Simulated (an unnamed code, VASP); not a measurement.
## One calculation of AlNi2, two programs

POSCAR

```
AlNi2
1.0
    3.9740030242      0.0000000000      0.0000000000
   -1.9870015121      3.4415875737      0.0000000000
    0.0000000000      0.0000000000      4.9042588200
Al Ni
2 4
Direct
    0.3333333333      0.6666666667      0.1898740600
    0.6666666667      0.3333333333      0.8101259400
    0.3333333333      0.6666666667      0.6851100400
    0.6666666667      0.3333333333      0.3148899600
    0.0000000000      0.0000000000      0.5000000000
    0.0000000000      0.0000000000      0.0000000000
```

File INCAR.step1:

```
SYSTEM = AlNi2
ALGO = Normal ; EDIFF = 1E-4
ENCUT = 520 ; GGA = PE
ISMEAR = 0 ; LASPH = .True.
LCHARG = .False. ; LREAL = .False.
LWAVE = .True. ; NBANDS = 32
NELM = 100 ; PREC = Accurate
SIGMA = 0.05
```

Contents of INCAR.step2:

```
SYSTEM = AlNi2
ALGO = Normal ; EDIFF = 1E-6
ENCUT = 520 ; ISIF = 2
ISMEAR = 0 ; ISTART = 1
LASPH = .True. ; LCHARG = .False.
LMIXTAU = .True. ; LREAL = .False.
LWAVE = .False. ; METAGGA = R2SCAN
NBANDS = 32 ; NELM = 100
PREC = Accurate ; SIGMA = 0.05
```

File KPOINTS:

```
k-points
0
Gamma
  6 6 4
  0 0 0
```

Input for the unnamed code:

```yaml
crystal:
  lattice:
    - [3.9740030242, 0.0, 0.0]
    - [-1.9870015121, 3.4415875737, 0.0]
    - [0.0, 0.0, 4.90425882]
  atoms:
    - { symbol: Al, position: [0.3333333333, 0.6666666667, 0.18987406] }
    - { symbol: Al, position: [0.6666666667, 0.3333333333, 0.81012594] }
    - { symbol: Ni, position: [0.3333333333, 0.6666666667, 0.68511004] }
    - { symbol: Ni, position: [0.6666666667, 0.3333333333, 0.31488996] }
    - { symbol: Ni, position: [0.0, 0.0, 0.5] }
    - { symbol: Ni, position: [0.0, 0.0, 0.0] }
basis:
  ecutwfc: 500
kpoints:
  mp_grid: { grid: [6, 6, 4] }
hamiltonian:
  xc: r2scan
scf:
  occupations: { method: gaussian, width: 0.05 }
output:
  forces: true
  stress: true
  eigenvalues: true
```

Alike in both runs: task single point; functional r2SCAN; k mesh 6 × 6 × 4; occupations gaussian, width 0.05 eV; no spin polarisation.

|  | VASP | unnamed code |
| --- | --- | --- |
| version | VASP 6.6.1 | unnamed code |
| potentials or method | VASP PAW PBE potentials, release 64 (Al, Ni) | scalar-relativistic, plane waves, PAW |
| plane-wave cutoff (eV) | 520 | 500 |
| valence electrons in the cell | 46 | 78 |

|  | VASP | unnamed code | unnamed code less VASP |
| --- | --- | --- | --- |
| gap on the k mesh at the Fermi level (eV) | none | none | - |
| pressure (GPa) | 0.7 | 0.7 | -0.02 |
| traceless stress, the component that is largest in VASP (GPa) | 0.27 | 0.28 | +0.006 |
| rms of the force components (eV/Å) | 0.006 | 0.005 | -0.0011 |

VASP's potentials were made for PBE, not for r2SCAN. Atom by atom the forces differ by 0.003 eV/Å (rms over components). A gap of «none» marks a metal or a gap that the smearing closes. VASP's potentials hold 46 valence electrons a cell and the unnamed code's 78, so a difference there can come from the potentials and not from the codes.

Run times:

- unnamed code: 11 s of wall time on 1 thread of an Intel Xeon Platinum 8488C (Sapphire Rapids), started by `dft run input.yaml --threads 1 --pin off --max-ram 2560MiB --backend cpu --events-out ev --progress --plain --runs-dir out`.

Each run was timed once on a shared host, so it is rough. A run may also have computed things that aren't shown. The unnamed code was a development build.
